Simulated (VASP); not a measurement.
# Hg (Im-3m) in VASP: a series of runs

Runs on Hg. Level: PBE. Tasks: single point.

Everything below comes from runs of VASP 6.6.1. Logs are shortened: lines on timing, memory, paths and dates and some standing lists are left out, and cuts for length are marked.

## (1) The cell of the first run

Symmetry: Im-3m, No. 229, cubic system. The conventional cell has a = 3.892 Å, b = 3.892 Å, c = 3.892 Å, α = 90.00°, β = 90.00°, γ = 90.00°. Hg (site symmetry m-3m) has 14 Hg at 3.37 to 3.89 Å within 4.4 Å.

## (2) Single point, PBE

Input file INCAR:

```
SYSTEM = Hg
ALGO = Normal ; EDIFF = 1E-6
ENCUT = 520 ; GGA = PE
ISIF = 2 ; ISMEAR = 1
LASPH = .True. ; LCHARG = .False.
LREAL = .False. ; LWAVE = .False.
NBANDS = 12 ; NELM = 100
PREC = Accurate ; SIGMA = 0.2
```

Input file KPOINTS:

```
k-points
0
Gamma
  16 16 16
  0 0 0
```

Input file POSCAR:

```
Hg
1.0
   -1.9458560311      1.9458560311      1.9458560311
    1.9458560311     -1.9458560311      1.9458560311
    1.9458560311      1.9458560311     -1.9458560311
Hg
1
Direct
    0.0000000000      0.0000000000      0.0000000000
```

Potentials or basis: VASP PAW PBE potentials, release 64 (Hg).

On the command line:

```bash
> cat potpaw_PBE.64/Hg/POTCAR > POTCAR
> mpirun -np 1 vasp_std > vasp.out
```

OUTCAR:

```text
SYSTEM = Hg
   EDIFF = 1E-6
   ENCUT = 520
   GGA = PE
   ISIF = 2
   ISMEAR = 1
   LASPH = .True.
   LREAL = .False.
   NELM = 100
   PREC = Accurate

 ion  position               nearest neighbor table
   1  0.000  0.000  0.000-

  LATTYP: Found a body centered cubic cell.
 ALAT       =     3.8917120622

  Lattice vectors:

 A1 = (  -1.9458560311,   1.9458560311,   1.9458560311)
 A2 = (   1.9458560311,  -1.9458560311,   1.9458560311)
 A3 = (   1.9458560311,   1.9458560311,  -1.9458560311)

Analysis of symmetry for initial positions (statically):
=====================================================================
 Subroutine PRICEL returns:
 Original cell was already a primitive cell.

 Routine SETGRP: Setting up the symmetry group for a
 body centered cubic supercell.

 Subroutine GETGRP returns: Found 48 space group operations
 (whereof 48 operations were pure point group operations)
 out of a pool of 48 trial point group operations.

The static configuration has the point symmetry O_h .

Analysis of symmetry for dynamics (positions and initial velocities):
=====================================================================
 Subroutine PRICEL returns:
 Original cell was already a primitive cell.

 Routine SETGRP: Setting up the symmetry group for a
 body centered cubic supercell.

 Subroutine GETGRP returns: Found 48 space group operations
 (whereof 48 operations were pure point group operations)
 out of a pool of 48 trial point group operations.

The dynamic configuration has the point symmetry O_h .

 Subroutine INISYM returns: Found 48 space group operations
 (whereof 48 operations are pure point group operations),
 and found     1 'primitive' translations

----------------------------------------------------------------------------------------

                                     Primitive cell

  volume of cell :      29.4708

  direct lattice vectors                    reciprocal lattice vectors
    -1.945856031  1.945856031  1.945856031     0.000000000  0.256956317  0.256956317
     1.945856031 -1.945856031  1.945856031     0.256956317  0.000000000  0.256956317
     1.945856031  1.945856031 -1.945856031     0.256956317  0.256956317  0.000000000

  length of vectors
     3.370321510  3.370321510  3.370321510     0.363391109  0.363391109  0.363391109

  position of ions in fractional coordinates (direct lattice)
     0.000000000  0.000000000  0.000000000

  ion indices of the primitive-cell ions
   primitive index   ion index
                 1           1

----------------------------------------------------------------------------------------

 KPOINTS: k-points

Automatic generation of k-mesh.
 Grid dimensions read from file:
 generate k-points for:   16   16   16

 Generating k-lattice:

  Cartesian coordinates                     Fractional coordinates (reciprocal lattice)
     0.000000000  0.016059770  0.016059770     0.062500000  0.000000000  0.000000000
     0.016059770  0.000000000  0.016059770     0.000000000  0.062500000  0.000000000
     0.016059770  0.016059770  0.000000000     0.000000000  0.000000000  0.062500000

  Length of vectors
     0.022711944  0.022711944  0.022711944

  Shift w.r.t. Gamma in fractional coordinates (k-lattice)
     0.000000000  0.000000000  0.000000000

 Subroutine IBZKPT returns following result:
 ===========================================

 Found    145 irreducible k-points:

 Following reciprocal coordinates:
            Coordinates               Weight
  0.000000  0.000000  0.000000      1.000000
  0.062500  0.000000  0.000000     12.000000
  0.125000  0.000000  0.000000     12.000000
  0.187500  0.000000  0.000000     12.000000
  0.250000  0.000000  0.000000     12.000000
  0.312500  0.000000  0.000000     12.000000
[... 16 lines left out ...]
  0.187500  0.187500  0.000000     24.000000
  0.250000  0.187500  0.000000     48.000000
 [... further k-points ...]
   k-points           NKPTS =    145   k-points in BZ     NKDIM =    145   number of bands    NBANDS=     12
   number of dos      NEDOS =    301   number of ions     NIONS =      1
   total plane-waves  NPLWV =  21952
   dimension x,y,z NGX =    28 NGY =   28 NGZ =   28
   dimension x,y,z NGXF=    56 NGYF=   56 NGZF=   56
   ions per type =               1
   NGX,Y,Z   is equivalent  to a cutoff of  13.81, 13.81, 13.81 a.u.
   NGXF,Y,Z  is equivalent  to a cutoff of  27.62, 27.62, 27.62 a.u.
 SYSTEM =  Hg
   PREC   = accura    normal or accurate (medium, high low for compatibility)
   ISTART =      0    job   : 0-new  1-cont  2-samecut
   ICHARG =      2    charge: 1-file 2-atom 10-const
   ISPIN  =      1    spin polarized calculation?
   LNONCOLLINEAR =      F non collinear calculations
   LSORBIT =      F    spin-orbit coupling
   LASPH  =      T    aspherical Exc in radial PAW
   ENCUT  =  520.0 eV  38.22 Ry    6.18 a.u.   6.27  6.27  6.27*2*pi/ulx,y,z
   NELM   =    100;   NELMIN=  2; NELMDL= -5     # of ELM steps
   EDIFF  = 0.1E-05   stopping-criterion for ELM
   LREAL  =      F    real-space projection
   EDIFFG = 0.1E-04   stopping-criterion for IOM
   NSW    =      0    number of steps for IOM
   IBRION =     -1    ionic relax: 0-MD 1-quasi-New 2-CG
   NFREE  =      0    steps in history (QN), initial steepest desc. (CG)
   ISIF   =      2    stress and relaxation
   ISYM   =      2    0-nonsym 1-usesym 2-fastsym
   POTIM  = 0.5000    time-step for ionic-motion
   TEBEG  =    0.0;   TEEND  =   0.0 temperature during run
   PSTRESS=    0.0 pullay stress
   NELECT =      12.0000    total number of electrons
   NUPDOWN=      -1.0000    fix difference up-down
   EMIN   =  10.00;   EMAX   =-10.00  energy-range for DOS
   EFERMI =   0.00;   METHOD = LEGACY
   ISMEAR =     1;   SIGMA  =   0.20  broadening in eV -4-tet -1-fermi 0-gaus
   EFERMI_NEDOS =   21; number of points for ismear=-14 and -15
   IALGO  =     38    algorithm
   IMIX   =      4    mixing-type and parameters
     AMIX     =   0.40;   BMIX     =  1.00
     AMIX_MAG =   1.60;   BMIX_MAG =  1.00
  volume/ion in A,a.u.               =      29.47       198.88
  Fermi-wavevector in a.u.,A,eV,Ry     =   1.213402  2.292996 20.032447  1.472343
  Thomas-Fermi vector in A             =   2.348855
   LORBIT       =      0    0 simple, 1 ext, 2 COOP (PROOUT), +10 PAW based schemes
   GGA     = PE    functional components
   LHFCALC =     F    Hartree Fock is set to
   AEXX    =    0.0000 exact exchange contribution
   IVDW    =     0    specifies the selected vdW correction
   LEPSILON=     F    determine dielectric tensor
   LRPA    =     F    only Hartree local field effects (RPA)
 non-spin polarized calculation
 Methfessel and Paxton  Order N= 1 SIGMA  =   0.20
  energy-cutoff  :      520.00
  volume of cell :       29.47
 maximum number of plane-waves:       811
 NGX is ok and might be reduce to    28
   NGX = 13   NGY = 13   NGZ = 13

 number of electron      11.9999998 magnetization

 Free energy of the ion-electron system (eV)
  ---------------------------------------------------
  ext. energy  EPLUGINS =         0.00000000
  ---------------------------------------------------
  free energy    TOTEN  =        -0.17993945 eV

  energy without entropy =       -0.17919630  energy(sigma->0) =       -0.17969173

 E-fermi :   1.1395     XC(G=0):  -9.6612

 val. band max:        1.0938902015   @ k =   0.4375   0.1250  -0.0000
 cond. band min:       1.1413963193   @ k =   0.4375   0.0625   0.0000
 fundamental gap:      0.0475061179
 Fermi energy:         1.1394687011

 k-point     1 :       0.0000    0.0000    0.0000
  band No.  band energies     occupation
      1      -6.2135      2.00000
      2      -5.2892      2.00000
      3      -5.2892      2.00000
      4      -5.2892      2.00000
      5      -4.7132      2.00000
      6      -4.7132      2.00000
      7      14.6817      0.00000
      8      14.6817      0.00000
      9      14.6817      0.00000
     10      15.6254      0.00000
     11      15.6254      0.00000
     12      15.6254      0.00000

 k-point     2 :       0.0625    0.0000    0.0000
  band No.  band energies     occupation
      1      -6.1265      2.00000
      2      -5.3002      2.00000
      3      -5.2826      2.00000
      4      -5.2558      2.00000
      5      -4.7249      2.00000
      6      -4.7128      2.00000
      7      13.6687      0.00000
      8      14.3303      0.00000
      9      14.4137      0.00000
     10      15.3249      0.00000
     11      15.5778      0.00000
     12      15.6118      0.00000

 k-point     3 :       0.1250    0.0000    0.0000
  band No.  band energies     occupation
      1      -5.8869      2.00000
      2      -5.3316      2.00000
      3      -5.2457      2.00000
      4      -5.1594      2.00000
      5      -4.7529      2.00000
      6      -4.7117      2.00000
      7      11.6309      0.00000
      8      13.5024      0.00000
      9      13.6953      0.00000
     10      14.9217      0.00000
     11      15.4579      0.00000
     12      15.8376      0.00000
[... 286 lines left out ...]
 k-point    23 :       0.1875    0.1875    0.0000
  band No.  band energies     occupation
      1      -5.5278      2.00000
      2      -5.3172      2.00000
      3      -4.9949      2.00000
      4      -4.8251      2.00000
      5      -4.6732      2.00000
      6      -3.3642      2.00000
      7       5.9713      0.00000
      8       8.1537      0.00000
      9      11.0480      0.00000
     10      15.6293      0.00000
     11      16.0565      0.00000
     12      18.4247      0.00000

 k-point    24 :       0.2500    0.1875    0.0000
  band No.  band energies     occupation
      1      -5.5604      2.00000
      2      -5.3451      2.00000
      3      -4.8995      2.00000
      4      -4.8032      2.00000
      5      -4.6318      2.00000
      6      -2.4814      2.00000
      7       4.5291     -0.00000
      8       7.1657      0.00000
      9      10.5853      0.00000
     10      15.5552      0.00000
     11      16.5601      0.00000
     12      18.8521      0.00000

 [... further k-points ...]

------------------------ aborting loop because EDIFF is reached ----------------------------------------

  FORCE on cell =-STRESS in cart. coord.  units (eV):
  Direction    XX          YY          ZZ          XY          YZ          ZX
  --------------------------------------------------------------------------------------
  -------------------------------------------------------------------------------------
  Total        0.0202142      0.0202142      0.0202142     -0.0000000      0.0000000      0.0000000
  in kB        1.0989433      1.0989433      1.0989433     -0.0000000      0.0000000      0.0000000
  external PRESSURE =       1.0989433 kB  Pullay stress =       0.0000000 kB

 VOLUME and BASIS-vectors are now :
 -----------------------------------------------------------------------------
  energy-cutoff  :      520.00
  volume of cell :       29.47
      direct lattice vectors                 reciprocal lattice vectors
    -1.945856031  1.945856031  1.945856031     0.000000000  0.256956317  0.256956317
     1.945856031 -1.945856031  1.945856031     0.256956317  0.000000000  0.256956317
     1.945856031  1.945856031 -1.945856031     0.256956317  0.256956317  0.000000000

 POSITION                                       TOTAL-FORCE (eV/Angst)
 -----------------------------------------------------------------------------------
      0.00000      0.00000      0.00000        -0.000000     -0.000000     -0.000000
 -----------------------------------------------------------------------------------
    total drift:                               -0.000000     -0.000000     -0.000000

  FREE ENERGIE OF THE ION-ELECTRON SYSTEM (eV)
  ---------------------------------------------------
  free  energy   TOTEN  =        -0.1799394464 eV

  energy  without entropy=       -0.1791963048  energy(sigma->0) =       -0.17969173
```

It took 16 s on 1 thread of Intel Xeon 6975P-C (Granite Rapids), shared host; peak memory 0.19 GiB.

What came out:

| Quantity | Value |
| --- | --- |
| Free energy | -0.1799 eV |
| Pressure | 0.1 GPa |
| Band gap on the k mesh | zero (bands 6 and 7 overlap by 2.24 eV) |

Caveat: spin-orbit coupling is left out, which moves the levels of the heavy elements.

## (3) Single point, PBE

Input file INCAR:

```
SYSTEM = Hg
  PREC = Accurate
  ENCUT = 520
  EDIFF = 1E-6
  ISMEAR = -1
  SIGMA = 0.15
  LREAL = .FALSE.
  LASPH = .TRUE.
  NELM = 100
  ALGO = Normal
  ISIF = 2
  LWAVE = .FALSE.
  LCHARG = .FALSE.
  GGA = PE
  NBANDS = 12
```

Input file KPOINTS:

```
Automatic mesh
0
G
  16 16 16
  0 0 0
```

POSCAR is that of step 2.

Potentials or basis: VASP PAW PBE potentials, release 64 (Hg).

On the command line:

```bash
> cat potpaw_PBE.64/Hg/POTCAR > POTCAR
> mpirun -np 1 vasp_std > vasp.out
```

Wall time 16 s (1 thread of Intel Xeon 6975P-C (Granite Rapids), shared host); peak memory 0.19 GiB.

Results (log left out):

- Free energy: -0.1877 eV
- Pressure: 0.0 GPa
- Band gap on the k mesh: zero (bands 6 and 7 overlap by 2.24 eV)

Levels at points of the mesh, in eV from the Fermi level:
```tsv
k point	band 2	band 3	band 4	band 5	band 6	band 7	band 8	band 9	band 10	band 11
(0.00, 0.00, 0.00)	-6.45	-6.45	-6.45	-5.87	-5.87	13.53	13.53	13.53	14.47	14.47
(0.50, 0.00, 0.00)	-6.73	-5.92	-5.85	-5.46	-1.66	-0.49	8.33	9.43	12.68	13.74
(0.50, 0.50, 0.50)	-6.86	-5.56	-5.56	-5.56	1.75	3.79	3.79	3.79	9.06	9.06
```

Caveat: spin-orbit coupling is left out, which moves the levels of the heavy elements.
